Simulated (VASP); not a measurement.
Tb3YPb:

```
Tb Y Pb
1.0
     3.66319   -3.75170    0.00000
     3.66319    3.75170    0.00000
     0.00000    0.00000    4.90599
Tb Y Pb
3 1 1
Direct
  0.65736 0.34264 0.00000
  0.34264 0.65736 0.00000
  0.00000 0.00000 0.50000
  0.50000 0.50000 0.50000
  0.00000 0.00000 0.00000
```

The cell was generated, and may not be a known phase.

- Program: VASP 6.6.1
- Task: relaxation of cell and atoms
- Functional: PBE
- Potentials or basis: VASP PAW PBE potentials, release 64 (Tb_3, Y_sv, Pb_d), 4f in core
- Cutoff: 500 eV
- k mesh: 3 × 3 × 3
- Occupations: gaussian, width 0.2 eV
- Spin: no spin polarisation

At the start: pressure 33.0 GPa; volume 26.97 Å³/atom.

How do energy, volume and symmetry change on relaxing?

Over 10 steps the energy falls by 1674.5 meV/atom and the volume is 35.47 Å³/atom (+31.5 %); space group Cmmm (No. 65, to 0.1 Å) before and after.

The path:
| step | energy change (eV) | largest force (eV/Å) | pressure (GPa) | volume (Å³) |
| --- | --- | --- | --- | --- |
| 1 | 0.0000 | 1.7769 | 32.95 | 134.85 |
| 2 | -6.0852 | 0.0717 | -6.17 | 259.84 |
| 3 | -7.6802 | 0.6480 | -1.82 | 197.33 |
| 4 | -7.6902 | 0.6391 | -2.51 | 201.89 |
| 5 | -7.6904 | 0.6437 | -2.28 | 200.35 |
| 6 | -8.1910 | 0.2190 | -1.31 | 187.62 |
| 7 | -8.3608 | 0.0638 | -0.21 | 178.82 |
| 8 | -8.3696 | 0.1499 | 0.26 | 175.92 |
| 9 | -8.3700 | 0.1345 | 0.17 | 176.45 |
| 10 | -8.3724 | 0.0603 | -0.03 | 177.35 |

Final structure:
```xyz
5
Lattice="3.0953 -4.6491 0.0000 3.0953 4.6491 0.0000 0.0000 0.0000 6.1622" Properties=species:S:1:pos:R:3 pbc="T T T"
Tb    3.0953   -1.5850    0.0000
Tb    3.0953    1.5850    6.1622
Tb    3.0953    4.6491    3.0811
Y     3.0953    0.0000    3.0811
Pb    3.0953    4.6491    0.0000
```

Caveat: the k points lie up to 0.41 Å⁻¹ apart in the final cell; the volume moved by over 15 % at a fixed basis, so the end points are rough; the relaxation stopped at a loose force limit of 0.08 eV/Å, so its end isn't a converged minimum.

Run time: the PBE cell relaxation behind this (5 atoms in its input) needed 7.1 min of wall time on one MPI rank of Intel Xeon 6975P-C (Granite Rapids). Launch command: `mpirun -np 1 vasp_std > vasp.out`. The host was shared, so the time is rough.
